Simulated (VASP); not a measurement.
Write the native input for VASP 6.6.1 that does the following.

```yaml
Task: single point
Functional: PBE
Potentials_or_basis: VASP PAW PBE potentials, release 64 (P, Sb, Ga_d)
Cutoff: 500 eV
k_mesh: 6 × 6 × 6
Occupations: methfessel-paxton, width 0.2 eV
Spin: no spin polarisation
Dipole_correction: no
Further_INCAR_settings: ALGO = Normal; EDIFF = 1e-06; NBANDS = 26
```

The structure of Ga2SbP lies in POSCAR:

```
Ga2SbP
1.0
    2.0502117293      1.1836902938      6.7118848941
   -2.0502117293      1.1836902938      6.7118848941
    0.0000000000     -2.3673805876      6.7118848941
P Sb Ga
1 1 2
Direct
    0.0003103518      0.0003103518      0.0003103518
    0.5004053679      0.5004053679      0.5004053679
    0.6319830142      0.6319830142      0.6319830142
    0.1173012661      0.1173012661      0.1173012661
```

The input as run:

INCAR

```
PREC = Accurate
ENCUT = 500
EDIFF = 1E-6
ISMEAR = 1
SIGMA = 0.2
LREAL = F
LASPH = T
NELM = 120
ALGO = Normal
ISIF = 2
LWAVE = F
LCHARG = F
GGA = PE
NBANDS = 26
GGA_COMPAT = F
```

KPOINTS

```
Automatic mesh
0
Gamma
  6 6 6
```

Potentials or basis: VASP PAW PBE potentials, release 64 (P, Sb, Ga_d).

The run is started by

```console
$ cat potpaw_PBE.64/P/POTCAR potpaw_PBE.64/Sb/POTCAR potpaw_PBE.64/Ga_d/POTCAR > POTCAR
$ mpirun -np 1 vasp_std > vasp.out
```

It gave:

The pressure is 2.3 GPa and the largest force is 0.108 eV/Å. The band gap on the k mesh is zero (bands 18 and 19 overlap by 0.09 eV).

Caveat: semilocal functionals underestimate gaps, and a narrow one can read as zero; spin-orbit coupling is left out, which moves the levels of the heavy elements.

Run time: 3.5 min on 1 thread of Intel Xeon 8481C (shared host), peak memory 0.43 GiB.
